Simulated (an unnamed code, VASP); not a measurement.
**One calculation of Zn, two programs**

File POSCAR:

```
Zn
1.0
    4.2940561515      0.0000000000      0.0000000000
   -2.1470280758      3.7187617125      0.0000000000
    0.0000000000      0.0000000000      2.6420466573
Zn
3
Direct
    1.0000000000      0.0000000000      0.0000000000
    0.3333333333      0.6666666667      0.5000000000
    0.6666666667      0.3333333333      0.5000000000
```

INCAR.step1

```
  PREC = Accurate
  ENCUT = 520
  ISMEAR = -1
  SIGMA = 0.1
  LREAL = F
  LASPH = T
  NELM = 100
  NBANDS = 25
  GGA = PE
  ALGO = Normal
  EDIFF = 1E-4
  LWAVE = T
  LCHARG = F
```

Contents of INCAR.step2:

```
  PREC = Accurate
  ENCUT = 520
  EDIFF = 1E-6
  ISMEAR = -1
  SIGMA = 0.1
  LREAL = F
  LASPH = T
  NELM = 100
  ALGO = Normal
  ISIF = 2
  LWAVE = F
  LCHARG = F
  METAGGA = R2SCAN
  LMIXTAU = T
  NBANDS = 25
  ISTART = 1
```

KPOINTS

```
Automatic mesh
0
Gamma
  10 10 13
```

Input for the unnamed code:

```yaml
crystal:
  lattice:
    - [4.2940561515, 0.0, 0.0]
    - [-2.1470280758, 3.7187617125, 0.0]
    - [0.0, 0.0, 2.6420466573]
  atoms:
    - { symbol: Zn, position: [1.0, 0.0, 0.0] }
    - { symbol: Zn, position: [0.3333333333, 0.6666666667, 0.5] }
    - { symbol: Zn, position: [0.6666666667, 0.3333333333, 0.5] }
hamiltonian:
  xc: r2scan
  pseudopotentials:
    kind: paw
    paw:
      Zn: "pseudopotentials/Zn.paw"
basis:
  ecutwfc: 500
  fft_grid_basis: typed
kpoints:
  mp_grid: { grid: [10, 10, 13], shift: [0, 0, 0] }
magnetization:
  spin_polarized: false
scf:
  occupations: { method: fermi_dirac, width: 0.1 }
  lower_state_search: "off"
output:
  stress: true
```

Alike in both runs: task single point; functional r2SCAN; k mesh 10 × 10 × 13; occupations fermi-dirac, width 0.1 eV; no spin polarisation.

|  | VASP | unnamed code |
| --- | --- | --- |
| version | VASP 6.6.1 | unnamed code |
| potentials or method | VASP PAW PBE potentials, release 64 (Zn) | plane waves (500 eV) with PAW, scalar-relativistic |
| plane-wave cutoff (eV) | 520 | 500 |
| valence electrons in the cell | 36 | 36 |

```tsv
	VASP	unnamed code	unnamed code less VASP
pressure (GPa)	4.1	3.6	-0.48
traceless stress, the component that is largest in VASP (GPa)	0.01	0.07	+0.058
```

VASP's potentials were made for PBE, not for r2SCAN. The functional is the same, so the differences come from potentials, cutoffs and numerics.

How long it took:

|  | unnamed code | VASP |
| --- | --- | --- |
| wall time | 21 s | not given |
| run on | 1 thread | 1 core |
| processor | Intel Xeon Platinum 8259CL (Skylake/Cascade Lake) | Intel Xeon Platinum 8488C (Sapphire Rapids) |
| launch command | `dft run input.yaml --threads 1 --pin off --max-ram 3584MiB --backend cpu --events-out ev --progress --plain --runs-dir out` | `mpirun -np 1 vasp_std > vasp.out` |

Each run was timed once on a shared host, so it is rough. A run may also have computed things that aren't shown. The unnamed code was a development build. These times show the scale of the cost.
